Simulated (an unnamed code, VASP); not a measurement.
# Two plane-wave programs on TiCo

```
CELL_PARAMETERS angstrom
3.04830 0.00000 0.00000
0.00000 3.04830 0.00000
0.00000 0.00000 3.04830
ATOMIC_POSITIONS crystal
Ti 0.50000 0.50000 0.50000
Co 0.00000 0.00000 0.00000
```

Alike in both runs: task single point; functional PBE; k mesh 6 × 6 × 6; occupations gaussian, width 0.1 eV; collinear spin.

|  | VASP | unnamed code |
| --- | --- | --- |
| version | VASP 6.6.1 | unnamed code |
| potentials or method | VASP PAW PBE potentials, release 64 (Ti_sv, Co) | scalar-relativistic, plane waves, PAW |
| plane-wave cutoff (eV) | 600 | 420 |
| valence electrons in the cell | 21 | 29 |

```tsv
	VASP	unnamed code	unnamed code less VASP
gap on the k mesh at the Fermi level (eV)	none	none	-
pressure (GPa)	-9.5	-8.9	+0.53
net moment per atom (μB)	0.43	0.45	+0.015
size of the moment on the site where the two differ most (μB)	1.04	1.09	+0.048
```

Site moments also hang on the region over which each program counts them. A gap of «none» marks a metal or a gap that the smearing closes. VASP's potentials hold 21 valence electrons a cell and the unnamed code's 29, so a difference there can come from the potentials and not from the codes.
